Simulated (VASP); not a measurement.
# Li5Os3 (R-3m) in VASP: relaxation of volume and atoms at fixed shape with LDA

Aim: the relaxation of volume and atoms at fixed shape of Li5Os3 with LDA.

Everything below comes from runs of VASP 6.6.1. Logs are shortened: lines on timing, memory, paths and dates and some standing lists are left out, and cuts for length are marked.

### Step 1. The cell of the first run

The structure is trigonal, space group R-3m (No. 166). Conventional cell: a = 5.933 Å, b = 5.933 Å, c = 14.532 Å, α = 90.00°, β = 90.00°, γ = 120.00°. Within 3.9 Å of Os (site symmetry 2/m) lie 4 Os at 2.97 Å and 8 Li at 2.97 Å. Within 3.9 Å of Li (site symmetry -3m) lie 6 Os at 2.97 Å and 6 Li at 2.97 Å. Within 3.9 Å of Li (site symmetry 2/m) lie 4 Os at 2.97 Å and 8 Li at 2.97 Å. Li (site symmetry -3m) has 6 Os at 2.97 Å and 6 Li at 2.97 Å within 3.9 Å.

### Step 2. Relaxation of volume and atoms at fixed shape, LDA

Input file INCAR:

```
SYSTEM = Li5Os3
ALGO = Normal
EDIFF = 1E-7
EDIFFG = -0.03
ENCUT = 750
GGA = CA
GGA_COMPAT = .False.
IBRION = 2
ISIF = 8
ISMEAR = -1
LASPH = .True.
LCHARG = .False.
LREAL = .False.
LWAVE = .False.
NELM = 120
NELMIN = 4
NSW = 80
PREC = Accurate
SIGMA = 0.05
```

Input file KPOINTS:

```
k-points
0
Gamma
  5 5 5
  0 0 0
```

Input file POSCAR:

```
Li5Os3
1.0
    0.0000000000      4.1950000000      4.1950000000
    4.1950000000      0.0000000000      4.1950000000
    4.1950000000      4.1950000000      0.0000000000
Os Li
3 5
Direct
    0.0000000000      0.0000000000      0.0000000000
    0.0000000000      0.5000000000      0.0000000000
    0.5000000000      0.0000000000      0.0000000000
    0.0000000000      0.0000000000      0.5000000000
    0.0000000000      0.5000000000      0.5000000000
    0.5000000000      0.0000000000      0.5000000000
    0.5000000000      0.5000000000      0.0000000000
    0.5000000000      0.5000000000      0.5000000000
```

Potentials or basis: VASP PAW LDA potentials, release 64 (Os, Li_sv).

Started as:

```console
cat potpaw_LDA.64/Os/POTCAR potpaw_LDA.64/Li_sv/POTCAR > POTCAR
mpirun -np 1 vasp_std > vasp.out
```

OUTCAR:

```text
SYSTEM = Li5Os3
   EDIFF = 1E-7
   EDIFFG = -0.03
   ENCUT = 750
   GGA = CA
   IBRION = 2
   ISIF = 8
   ISMEAR = -1
   LASPH = .True.
   LREAL = .False.
   NELM = 120
   NELMIN = 4
   NSW = 80
   PREC = Accurate

 ion  position               nearest neighbor table
   1  0.000  0.000  0.000-   2 2.97   3 2.97   4 2.97   4 2.97   5 2.97   6 2.97   2 2.97   5 2.97
                             7 2.97   3 2.97   6 2.97   7 2.97
   2  0.000  0.500  0.000-   1 2.97   5 2.97   7 2.97   4 2.97   5 2.97   8 2.97   1 2.97   3 2.97
                             4 2.97   3 2.97   7 2.97   8 2.97
   3  0.500  0.000  0.000-   1 2.97   6 2.97   7 2.97   4 2.97   6 2.97   8 2.97   2 2.97   7 2.97
                             8 2.97   1 2.97   2 2.97   4 2.97
   4  0.000  0.000  0.500-   1 2.97   1 2.97   2 2.97   3 2.97   2 2.97   3 2.97
   5  0.000  0.500  0.500-   2 2.97   1 2.97   2 2.97   1 2.97
   6  0.500  0.000  0.500-   3 2.97   1 2.97   3 2.97   1 2.97
   7  0.500  0.500  0.000-   2 2.97   3 2.97   1 2.97   3 2.97   1 2.97   2 2.97
   8  0.500  0.500  0.500-   2 2.97   3 2.97   3 2.97   2 2.97

  LATTYP: Found a face centered cubic cell.
 ALAT       =     8.3900000000

  Lattice vectors:

 A1 = (   0.0000000000,   4.1950000000,   4.1950000000)
 A2 = (   4.1950000000,   0.0000000000,   4.1950000000)
 A3 = (   4.1950000000,   4.1950000000,   0.0000000000)

Analysis of symmetry for initial positions (statically):
=====================================================================
 Subroutine PRICEL returns:
 Original cell was already a primitive cell.

 Routine SETGRP: Setting up the symmetry group for a
 face centered cubic supercell.

 Subroutine GETGRP returns: Found 12 space group operations
 (whereof  4 operations were pure point group operations)
 out of a pool of 48 trial point group operations.

The static configuration has the point symmetry C_2h.
 The point group associated with its full space group is D_3d.

Analysis of symmetry for dynamics (positions and initial velocities):
=====================================================================
 Subroutine PRICEL returns:
 Original cell was already a primitive cell.

 Routine SETGRP: Setting up the symmetry group for a
[... 700 lines left out ...]
     4.195000000  0.000000000  4.195000000     0.119189511 -0.119189511  0.119189511
     4.195000000  4.195000000  0.000000000     0.119189511  0.119189511 -0.119189511

 POSITION                                       TOTAL-FORCE (eV/Angst)
 -----------------------------------------------------------------------------------
      0.00000      0.00000      0.00000         0.000000     -0.000000     -0.000000
      2.09750      0.00000      2.09750         0.000000      0.000000      0.000000
      0.00000      2.09750      2.09750        -0.000000      0.000000      0.000000
      2.09750      2.09750      0.00000         0.000000      0.000000     -0.000000
      4.19500      2.09750      2.09750         0.000000      0.000000      0.000000
      2.09750      4.19500      2.09750         0.000000      0.000000      0.000000
      2.09750      2.09750      4.19500         0.000000      0.000000      0.000000
      4.19500      4.19500      4.19500         0.000000     -0.000000      0.000000
 -----------------------------------------------------------------------------------
    total drift:                               -0.000000      0.000000     -0.000000

  FREE ENERGIE OF THE ION-ELECTRON SYSTEM (eV)
  ---------------------------------------------------
  free  energy   TOTEN  =       -41.7028042644 eV

  energy  without entropy=      -41.6527719392  energy(sigma->0) =      -41.67778810

--------------------------------------- Ionic step        2  -------------------------------------------

 number of electron      39.0000000 magnetization

 Free energy of the ion-electron system (eV)
  ---------------------------------------------------
  ext. energy  EPLUGINS =         0.00000000
  ---------------------------------------------------
  free energy    TOTEN  =       -46.72353023 eV

  energy without entropy =      -46.69836896  energy(sigma->0) =      -46.71094960

 E-fermi :   5.0311     XC(G=0): -11.1411

 val. band max:        5.0151741437   @ k =   0.2000   0.2000   0.0000
 cond. band min:       5.0657765699   @ k =   0.0000   0.0000   0.0000
 fundamental gap:      0.0506024261
 Fermi energy:         5.0310642706

 k-point     1 :       0.0000    0.0000    0.0000
  band No.  band energies     occupation
      1     -39.5607      2.00000
      2     -39.4950      2.00000
      3     -39.4950      2.00000
      4     -38.9141      2.00000
      5     -38.7372      2.00000
      6      -2.8288      2.00000
[... 502 lines left out ...]
     23       6.1834      0.00000
     24       6.5925      0.00000

------------------------ aborting loop because EDIFF is reached ----------------------------------------

  FORCE on cell =-STRESS in cart. coord.  units (eV):
  Direction    XX          YY          ZZ          XY          YZ          ZX
  --------------------------------------------------------------------------------------
  -------------------------------------------------------------------------------------
  Total       -0.2180608     -0.2180608     -0.2180608      3.3017011     -3.3017011     -3.3017011
  in kB       -3.5349343     -3.5349343     -3.5349343     53.5231214    -53.5231214    -53.5231214
  external PRESSURE =      -3.5349343 kB  Pullay stress =       0.0000000 kB

 VOLUME and BASIS-vectors are now :
 -----------------------------------------------------------------------------
  energy-cutoff  :      750.00
  volume of cell :       98.83
      direct lattice vectors                 reciprocal lattice vectors
     0.000000000  3.669658395  3.669658395    -0.136252464  0.136252464  0.136252464
     3.669658395  0.000000000  3.669658395     0.136252464 -0.136252464  0.136252464
     3.669658395  3.669658395  0.000000000     0.136252464  0.136252464 -0.136252464

 POSITION                                       TOTAL-FORCE (eV/Angst)
 -----------------------------------------------------------------------------------
      3.66966      3.66966      7.33932        -0.000000      0.000000     -0.000000
      5.50449      3.66966      1.83483        -0.000000      0.000000     -0.000000
      3.66966      1.83483      5.50449        -0.000000      0.000000     -0.000000
      5.50449      5.50449      7.33932         0.000000     -0.000000      0.000000
      3.66966      1.83483      1.83483        -0.000000      0.000000     -0.000000
      5.50449      3.66966      5.50449        -0.000000      0.000000     -0.000000
      5.50449      5.50449      3.66966        -0.000000      0.000000      0.000000
      3.66966      3.66966      3.66966         0.000000     -0.000000     -0.000000
 -----------------------------------------------------------------------------------
    total drift:                               -0.000000      0.000000     -0.000000

  FREE ENERGIE OF THE ION-ELECTRON SYSTEM (eV)
  ---------------------------------------------------
  free  energy   TOTEN  =       -46.7235302311 eV

  energy  without entropy=      -46.6983689598  energy(sigma->0) =      -46.71094960

 reached required accuracy - stopping structural energy minimisation
```

Wall time 8.7 min (1 thread of AMD EPYC 7R43 (Zen 3), shared host); peak memory 0.32 GiB.

Results:

- Free energy: -46.7235 eV
- Relaxed volume: 12.35 Å³/atom
- Relaxed cell: a = 5.190 Å, b = 5.190 Å, c = 5.190 Å, α = 60.00°, β = 60.00°, γ = 60.00°
- Space group after relaxing (to 0.1 Å): R-3m (No. 166)
- Energy gained by relaxing: 627.6 meV/atom
- Ionic steps: 2
- Pressure after relaxing: -0.4 GPa
- Band gap on the k mesh: zero (an odd number of electrons rules out a gap without spin polarisation)

Stress tensor (GPa, compression positive):
```
-0.35  5.35 -5.35
 5.35 -0.35 -5.35
-5.35 -5.35 -0.35
```

The path:
| step | energy change (eV) | largest force (eV/Å) | pressure (GPa) | volume (Å³) |
| --- | --- | --- | --- | --- |
| 1 | 0.0000 | 0.0000 | -22.53 | 147.65 |
| 2 | -5.0207 | 0.0000 | -0.35 | 98.83 |

Final structure:
```xyz
8
Lattice="0.0000 3.6697 3.6697 3.6697 0.0000 3.6697 3.6697 3.6697 0.0000" Properties=species:S:1:pos:R:3 pbc="T T T"
Os    3.6697    3.6697    7.3393
Os    5.5045    3.6697    1.8348
Os    3.6697    1.8348    5.5045
Li    5.5045    5.5045    7.3393
Li    3.6697    1.8348    1.8348
Li    5.5045    3.6697    5.5045
Li    5.5045    5.5045    3.6697
Li    3.6697    3.6697    3.6697
```

Caveat: the volume moved by over 15 % at a fixed basis, so the end points are rough; spin-orbit coupling is left out, which moves the levels of the heavy elements.

The gap in the log of VASP goes by the Fermi energy; the results here count the filled bands.